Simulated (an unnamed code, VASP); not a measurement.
Two plane-wave programs on Ti6O

POSCAR

```
Ti6O
1.0
    5.1032771130      0.0000000000      0.0000000000
   -2.5516385565      4.4195676224      0.0000000000
    0.0000000000      0.0000000000      4.7262844445
Ti O
6 1
Direct
    0.3305447233      0.0000000000      0.2602583436
    0.0000000000      0.3305447233      0.2602583436
    0.6694552767      0.6694552767      0.2602583436
    0.0000000000      0.6694552767      0.7397416564
    0.6694552767      0.0000000000      0.7397416564
    0.3305447233      0.3305447233      0.7397416564
    0.0000000000      0.0000000000      0.0000000000
```

INCAR.step1

```
  PREC = Accurate
  ENCUT = 660
  ISMEAR = 0
  SIGMA = 0.15
  LREAL = F
  LASPH = T
  NELM = 120
  NBANDS = 48
  GGA = PE
  ALGO = Normal
  EDIFF = 1E-5
  LWAVE = T
  LCHARG = F
  GGA_COMPAT = F
  KPAR = 4
```

File INCAR.step2:

```
  PREC = Accurate
  ENCUT = 660
  EDIFF = 1E-6
  ISMEAR = 0
  SIGMA = 0.15
  LREAL = F
  LASPH = T
  NELM = 120
  ALGO = Normal
  ISIF = 2
  LWAVE = F
  LCHARG = F
  METAGGA = R2SCAN
  LMIXTAU = T
  NBANDS = 48
  ISTART = 1
  GGA_COMPAT = F
  KPAR = 4
```

File KPOINTS:

```
Automatic mesh
0
Gamma
  12 12 8
```

Input for the unnamed code:

```yaml
crystal:
  lattice:
    - [5.103277113, 0.0, 0.0]
    - [-2.5516385565, 4.4195676224, 0.0]
    - [0.0, 0.0, 4.7262844445]
  atoms:
    - { symbol: Ti, position: [0.3305447233, 0.0, 0.2602583436] }
    - { symbol: Ti, position: [0.0, 0.3305447233, 0.2602583436] }
    - { symbol: Ti, position: [0.6694552767, 0.6694552767, 0.2602583436] }
    - { symbol: Ti, position: [0.0, 0.6694552767, 0.7397416564] }
    - { symbol: Ti, position: [0.6694552767, 0.0, 0.7397416564] }
    - { symbol: Ti, position: [0.3305447233, 0.3305447233, 0.7397416564] }
    - { symbol: O, position: [0.0, 0.0, 0.0] }
basis:
  ecutwfc: 500
kpoints:
  mp_grid: { grid: [12, 12, 8] }
hamiltonian:
  xc: r2scan
scf:
  occupations: { method: gaussian, width: 0.15 }
output:
  forces: true
  stress: true
  eigenvalues: true
  write_density: true
  write_potential: true
  elf: true
  volumetric_format: npy
```

Alike in both runs: task single point; functional r2SCAN; k mesh 12 × 12 × 8; occupations gaussian, width 0.15 eV; no spin polarisation.

```csv
,VASP,unnamed code
version,VASP 6.6.1,unnamed code
potentials or method,"VASP PAW PBE potentials, release 64 (Ti_sv, O)","scalar-relativistic, plane waves, PAW"
plane-wave cutoff (eV),660,500
valence electrons in the cell,78,78
```

The unnamed code gave:

- gap on the k mesh at the Fermi level (eV): none
- pressure (GPa): 0.0
- traceless stress, the component that is largest in VASP (GPa): 0.05
- rms of the force components (eV/Å): 0.004

**Question.** What did VASP give for the same quantities?

**Answer.** gap on the k mesh at the Fermi level (eV): none; pressure (GPa): 0.7; traceless stress, the component that is largest in VASP (GPa): 0.06; rms of the force components (eV/Å): 0.027.

VASP's potentials were made for PBE, not for r2SCAN. Atom by atom the forces differ by 0.031 eV/Å (rms over components). A gap of «none» marks a metal or a gap that the smearing closes. With one functional, cell and mesh, what is left measures potentials, basis and numerics.

Time and hardware:

|  | unnamed code | VASP |
| --- | --- | --- |
| wall time | 62 s | not given |
| run on | 2 threads | 4 cores (one MPI rank each) |
| processor | Arm Neoverse V2 | AMD EPYC 9R45 (Zen 5) |
| launch command | `dft run input.yaml --threads 2 --pin off --max-ram 5120MiB --backend cpu --events-out ev --progress --plain --runs-dir out` | `mpirun -np 4 vasp_std > vasp.out` |

Each run was timed once on a host shared with other jobs, which can slow it. A run may also have computed things that aren't shown. The unnamed code was a development build. These times show the scale of the cost.
